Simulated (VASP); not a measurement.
A run of VASP 6.6.1 is set up as follows.

File POSCAR:

```
AlGa3N4
1.0
    4.4348941024      0.0123838419      0.0159539203
    0.0123838419      4.5322385786     -0.0755749197
    0.0159539203     -0.0755749197      4.4622859959
Al Ga N
1 3 4
Direct
    0.0012675741     -0.0150267844     -0.0182993476
    0.4974685204      0.5014901543      0.0204499991
    0.4890567965      0.0083136920      0.4882655214
    0.0082868390      0.5035897659      0.4866423215
    0.7736004610      0.7675973862      0.2483841182
    0.7429189593      0.2431043918      0.7576751991
    0.2267184737      0.7483933747      0.7592863087
    0.2606823761      0.2425380194      0.2575958796
```

INCAR.step1

```
ALGO = Normal
EDIFF = 1E-5
ENCUT = 660
GGA = PE
GGA_COMPAT = F
ISMEAR = 0
LASPH = T
LCHARG = F
LREAL = F
LWAVE = T
NBANDS = 41
NELM = 120
PREC = Accurate
SIGMA = 0.05
```

File INCAR.step2:

```
ALGO = Normal
EDIFF = 1E-6
ENCUT = 660
GGA_COMPAT = F
ISIF = 2
ISMEAR = 0
ISTART = 1
LASPH = T
LCHARG = F
LMIXTAU = T
LREAL = F
LWAVE = F
METAGGA = R2SCAN
NBANDS = 41
NELM = 120
PREC = Accurate
SIGMA = 0.05
```

File KPOINTS:

```
k-points
0
Gamma
  6 6 6
```

Potentials or basis: VASP PAW PBE potentials, release 64 (Al, Ga_d, N).

Launch:

```console
$ cat potpaw_PBE.64/Al/POTCAR potpaw_PBE.64/Ga_d/POTCAR potpaw_PBE.64/N/POTCAR > POTCAR
$ cp INCAR.step1 INCAR
$ mpirun -np 1 vasp_std > vasp.out
$ cp INCAR.step2 INCAR
$ mpirun -np 1 vasp_std > vasp.out
```

Problem. What does it give for the band gap on the k mesh?

Solution. 2.49 eV.

Problem. What does it give for the largest force?

Solution. 3.158 eV/Å.

Problem. Predict the pressure.

Solution. 2.2 GPa.

Forces in eV/Å, atoms in the order of the input:
```
Al  -1.272  2.509  1.434
Ga   0.569  0.255 -1.329
Ga   1.369 -1.240  2.011
Ga  -1.293 -0.655  1.181
N   -1.113 -0.671 -0.223
N    0.917  0.194 -0.068
N    2.609 -0.691 -0.973
N   -1.788  0.298 -2.032
```

Caveat: the cell differs from its parent crystal (atoms moved at random and the cell strained at random); the PAW data sets were made with another functional, which shifts forces and pressure a little.

The r2SCAN single point behind this (8 atoms in its input) took 21 min of wall time on one MPI rank of Intel Xeon Platinum 8488C (Sapphire Rapids). The host was shared with other jobs.
